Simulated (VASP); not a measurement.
# Ti2Co (Fd-3m) in VASP: further runs, part 2 of 2

VASP 6.6.1. The steps go on from the part before.

## (4) Single point, PBEsol

File INCAR:

```
ALGO = All ; EDIFF = 1E-6
ENCUT = 550 ; GGA = PS
GGA_COMPAT = False ; ISEARCH = 1
ISIF = 2 ; ISMEAR = 0
KPAR = 4 ; LASPH = True
LCHARG = True ; LREAL = False
LVHAR = True ; LWAVE = False
NBANDS = 42 ; NELM = 300
PREC = Accurate ; SIGMA = 0.1
```

File KPOINTS:

```
k-points
0
Gamma
  10 10 10
```

File POSCAR:

```
Ti2Co
1.0
    0.0000000000      3.3195214520      3.3195214520
    3.3195214520      0.0000000000      3.3195214520
    3.3195214520      3.3195214520      0.0000000000
Ti Co
4 2
Direct
    0.1250000000      0.1250000000      0.1250000000
    0.6250000000      0.1250000000      0.1250000000
    0.1250000000      0.1250000000      0.6250000000
    0.1250000000      0.6250000000      0.1250000000
    0.5000000000      0.5000000000      0.5000000000
    0.7500000000      0.7500000000      0.7500000000
```

Potentials or basis: VASP PAW PBE potentials, release 64 (Ti_sv, Co).

The run is started by

```console
cat potpaw_PBE.64/Ti_sv/POTCAR potpaw_PBE.64/Co/POTCAR > POTCAR
mpirun -np 4 vasp_std > vasp.out
```

OUTCAR:

```text
EDIFF = 1E-6
   ENCUT = 550
   GGA = PS
   ISIF = 2
   ISMEAR = 0
   LASPH = True
   LREAL = False
   NELM = 300
   PREC = Accurate

 ion  position               nearest neighbor table
   1  0.125  0.125  0.125-   2 2.35   3 2.35   4 2.35   3 2.35   4 2.35   2 2.35   6 2.75   5 2.75
                             6 2.75   5 2.75   6 2.75   5 2.75
   2  0.625  0.125  0.125-   1 2.35   3 2.35   4 2.35   1 2.35   3 2.35   4 2.35   5 2.75   6 2.75
                             5 2.75   5 2.75   6 2.75   6 2.75
   3  0.125  0.125  0.625-   1 2.35   1 2.35   2 2.35   4 2.35   4 2.35   2 2.35   6 2.75   5 2.75
                             6 2.75   5 2.75   6 2.75   5 2.75
   4  0.125  0.625  0.125-   1 2.35   3 2.35   1 2.35   2 2.35   3 2.35   2 2.35   5 2.75   6 2.75
                             5 2.75   6 2.75   6 2.75   5 2.75
   5  0.500  0.500  0.500-   1 2.75   3 2.75   4 2.75   1 2.75   2 2.75   3 2.75   1 2.75   2 2.75
                             4 2.75   2 2.75   3 2.75   4 2.75   6 2.87   6 2.87   6 2.87   6 2.87
   6  0.750  0.750  0.750-   2 2.75   3 2.75   4 2.75   1 2.75   2 2.75   4 2.75   1 2.75   2 2.75
                             3 2.75   1 2.75   3 2.75   4 2.75   5 2.87   5 2.87   5 2.87   5 2.87

  LATTYP: Found a face centered cubic cell.
[... 197 lines left out ...]
 Fermi energy:        10.4973467522

 k-point     1 :       0.0000    0.0000    0.0000
  band No.  band energies     occupation
      1     -45.5615      2.00000
      2     -44.7427      2.00000
      3     -44.7427      2.00000
      4     -44.7427      2.00000
      5     -23.9095      2.00000
      6     -22.3024      2.00000
[... 1069 lines left out ...]
     41      13.6004      0.00000
     42      13.7759      0.00000

 [... further k-points ...]

------------------------ aborting loop because EDIFF is reached ----------------------------------------

  FORCE on cell =-STRESS in cart. coord.  units (eV):
  Direction    XX          YY          ZZ          XY          YZ          ZX
  --------------------------------------------------------------------------------------
  -------------------------------------------------------------------------------------
  Total       10.8846907     10.8846907     10.8846907      0.0000000     -0.0000000      0.0000000
  in kB      238.3802330    238.3802330    238.3802330      0.0000000     -0.0000000      0.0000000
  external PRESSURE =     238.3802330 kB  Pullay stress =       0.0000000 kB

 VOLUME and BASIS-vectors are now :
 -----------------------------------------------------------------------------
  energy-cutoff  :      550.00
  volume of cell :       73.16
      direct lattice vectors                 reciprocal lattice vectors
     0.000000000  3.319521452  3.319521452    -0.150624121  0.150624121  0.150624121
     3.319521452  0.000000000  3.319521452     0.150624121 -0.150624121  0.150624121
     3.319521452  3.319521452  0.000000000     0.150624121  0.150624121 -0.150624121

 POSITION                                       TOTAL-FORCE (eV/Angst)
 -----------------------------------------------------------------------------------
      0.82988      0.82988      0.82988        -0.000000      0.000000      0.000000
      0.82988      2.48964      2.48964        -0.000000      0.000000      0.000000
      2.48964      2.48964      0.82988        -0.000000      0.000000      0.000000
      2.48964      0.82988      2.48964        -0.000000      0.000000      0.000000
      3.31952      3.31952      3.31952        -0.000000     -0.000000     -0.000000
      4.97928      4.97928      4.97928         0.000000      0.000000      0.000000
 -----------------------------------------------------------------------------------
    total drift:                                0.000000      0.000000      0.000000

  FREE ENERGIE OF THE ION-ELECTRON SYSTEM (eV)
  ---------------------------------------------------
  free  energy   TOTEN  =       -45.4735491058 eV

  energy  without entropy=      -45.4281150398  energy(sigma->0) =      -45.45083207
```

stdout:

```text
POSCAR found type information on POSCAR TiCo
 POSCAR found :  2 types and       6 ions
 scaLAPACK will be used
 -----------------------------------------------------------------------------
|                                                                             |
[... 96 lines left out ...]
 gam= 0.453 trial= 0.273  step=  0.4456 mean=  0.2734
 gam= 0.000 g(H,U,f)=  0.432E-05 0.590E-05 0.773E-06 ort(H,U,f) = 0.123E-05-0.220E-05-0.191E-06
 gam= 0.000 trial= 0.291  step=  0.0904 mean=  0.2906
 gam= 0.253 g(H,U,f)=  0.246E-05 0.277E-06 0.418E-07 ort(H,U,f) = 0.127E-05-0.912E-06-0.144E-06
 gam= 0.253 trial= 0.271  step=  0.5401 mean=  0.2706
 final diagonalization occupied
```

Wall time 1.9 min (4 MPI ranks of Intel Xeon Platinum 8259CL at 2.50GHz (Skylake/Cascade Lake), shared host); peak memory 0.41 GiB.

Results:

```
Free energy            : -45.4735 eV
Pressure               : 23.8 GPa
Band gap on the k mesh : zero (bands 33 and 34 overlap by 0.70 eV)
```

Caveat: the cell stands under pressure; the PAW data sets were made with another functional, which shifts forces and pressure a little; the run has no spin polarisation. Spin polarisation is off, so any magnetic state and its effect on volume and gap are missing.

## (5) Single point, PBEsol

This run uses another cell than the first one, of 13.97 Å³/atom.

File INCAR:

```
SYSTEM = Ti2Co
PREC = Accurate ; ENCUT = 550
EDIFF = 1E-6 ; ISMEAR = 0
SIGMA = 0.1 ; LREAL = .FALSE.
LASPH = .TRUE. ; NELM = 300
ALGO = All ; ISIF = 2
LWAVE = .FALSE. ; LCHARG = .FALSE.
GGA = PS ; NBANDS = 42
GGA_COMPAT = .FALSE. ; ISEARCH = 1
KPAR = 4
```

File KPOINTS:

```
Automatic mesh
0
G
  10 10 10
  0 0 0
```

Changes to POSCAR since step 4:

```diff
@@ -2,5 +2,5 @@
 1.0
-    0.0000000000      3.3195214520      3.3195214520
-    3.3195214520      0.0000000000      3.3195214520
-    3.3195214520      3.3195214520      0.0000000000
+    0.0000000000      3.4736225885      3.4736225885
+    3.4736225885      0.0000000000      3.4736225885
+    3.4736225885      3.4736225885      0.0000000000
 Ti Co
```

The run is started by

```console
cat potpaw_PBE.64/Ti_sv/POTCAR potpaw_PBE.64/Co/POTCAR > POTCAR
mpirun -np 4 vasp_std > vasp.out
```

Wall time 3.4 min (4 MPI ranks of Intel Xeon Platinum 8259CL at 2.50GHz (Skylake/Cascade Lake), shared host); peak memory 0.47 GiB.

The run converged. Its results:

```yaml
Free_energy: -46.1981 eV
Pressure: 0.4 GPa
Band_gap_on_the_k_mesh: zero (bands 33 and 34 overlap by 0.47 eV)
```

Levels at points of the mesh, in eV from the Fermi level:
| k point | band 29 | band 30 | band 31 | band 32 | band 33 | band 34 | band 35 | band 36 | band 37 | band 38 |
| --- | --- | --- | --- | --- | --- | --- | --- | --- | --- | --- |
| (0.00, 0.00, 0.00) | -0.91 | -0.87 | -0.87 | 0.08 | 0.08 | 0.08 | 0.11 | 0.11 | 3.67 | 3.77 |
| (0.50, 0.00, 0.00) | -0.51 | -0.39 | -0.39 | -0.34 | -0.07 | -0.07 | 0.85 | 1.01 | 1.01 | 1.53 |
| (0.50, 0.50, 0.00) | -0.64 | -0.64 | -0.27 | -0.27 | 0.29 | 0.29 | 0.66 | 0.66 | 1.48 | 1.48 |

Caveat: the PAW data sets were made with another functional, which shifts forces and pressure a little; the run has no spin polarisation.

## (6) Single point, PBEsol, collinear spin, ferromagnetic start

This run uses another cell than the first one, of 12.70 Å³/atom.

File INCAR:

```
ALGO     = Normal         # electronic algorithm
EDIFF    = 1E-7           # SCF threshold, eV
ENCUT    = 520            # plane-wave cutoff, eV
GGA      = PS             # functional
ISIF     = 2              # what is computed and relaxed
ISMEAR   = 0              # smearing method
ISPIN    = 2              # spin polarisation
LASPH    = True           # aspherical terms in the spheres
LCHARG   = False          # write CHGCAR
LMAXMIX  = 4              # l up to which the mixer works
LORBIT   = 11             # projections on sites
LREAL    = False          # projectors in reciprocal space
LWAVE    = False          # write WAVECAR
MAGMOM   = 0 0 0 0 3 3    # initial moments
NBANDS   = 46             # bands
NELM     = 150            # most SCF steps
PREC     = Accurate       # precision mode
SIGMA    = 0.1            # smearing width, eV
```

File KPOINTS:

```
k-points
0
Gamma
  10 10 10
```

Changes to POSCAR since step 5:

```diff
@@ -2,5 +2,5 @@
 1.0
-    0.0000000000      3.4736225885      3.4736225885
-    3.4736225885      0.0000000000      3.4736225885
-    3.4736225885      3.4736225885      0.0000000000
+    0.0000000000      3.3650000000      3.3650000000
+    3.3650000000      0.0000000000      3.3650000000
+    3.3650000000      3.3650000000      0.0000000000
 Ti Co
```

Potentials or basis: VASP PAW PBE potentials, release 64 (Ti_sv, Co).

The run is started by

```console
cat potpaw_PBE.64/Ti_sv/POTCAR potpaw_PBE.64/Co/POTCAR > POTCAR
mpirun -np 1 vasp_std > vasp.out
```

It took 3.9 min on 1 thread of Intel Xeon 6975P-C (Granite Rapids), shared host; peak memory 0.39 GiB.

Results (log left out):

```
Free energy                                           : -45.8546 eV
Pressure                                              : 15.9 GPa
Net moment                                            : 1.13 μB per cell
Site moments                                          : Ti +0.04; Co +0.52 μB
Valence electrons inside the program's atomic spheres : Ti 10.79; Co 8.12
```

Levels at points of the mesh, in eV from the Fermi level:
Spin up:
```
           k point  band 30  band 31  band 32  band 33  band 34  band 35  band 36  band 37  band 38  band 39
(0.00, 0.00, 0.00)    -1.19    -1.19    -0.10    -0.10    -0.10    -0.07    -0.07     4.01     4.01     4.01
(0.50, 0.00, 0.00)    -0.66    -0.57    -0.57    -0.12    -0.12     0.97     0.97     1.14     1.63     1.74
(0.50, 0.50, 0.00)    -0.58    -0.57    -0.57     0.33     0.33     0.56     0.56     1.57     1.57     1.77
```
Spin down:
```csv
k point,band 28,band 29,band 30,band 31,band 32,band 33,band 34,band 35,band 36,band 37
"(0.00, 0.00, 0.00)",-0.93,-0.82,-0.82,-0.82,0.19,0.19,0.23,0.23,0.23,4.00
"(0.50, 0.00, 0.00)",-0.55,-0.43,-0.41,-0.41,-0.14,-0.10,-0.10,1.19,1.25,1.25
"(0.50, 0.50, 0.00)",-1.13,-0.57,-0.57,-0.13,-0.13,0.45,0.45,0.89,0.89,1.65
```

Caveat: the cell stands under pressure; the PAW data sets were made with another functional, which shifts forces and pressure a little.

## (7) Summary

| spin | cell | cutoff (eV) | second try | gap on the mesh (eV) | pressure (GPa) | moment (μB) |
| --- | --- | --- | --- | --- | --- | --- |
| collinear, ferromagnetic start | a = 4.695 Å, angles 60.0°, 6 atoms | 520 | - | none | 24.0 | 0.74 |
| collinear, ferromagnetic start | a = 4.759 Å, angles 60.0°, 6 atoms | 520 | - | none | 15.9 | 1.13 |
| off | a = 4.695 Å, angles 60.0°, 6 atoms | 550 | not_converged | none | 23.8 | - |
| off | a = 4.912 Å, angles 60.0°, 6 atoms | 550 | not_converged | none | 0.4 | - |

Alike in all rows: task single point; level PBEsol; potentials or basis VASP PAW PBE potentials, release 64 (Ti_sv, Co); k mesh 10 × 10 × 10; smearing gaussian 0.1 eV.

Caveats: the PAW data sets were made with another functional, which shifts forces and pressure a little; the cell stands under pressure (at least some runs).

Absolute energies hang on the potentials; compare differences alone.
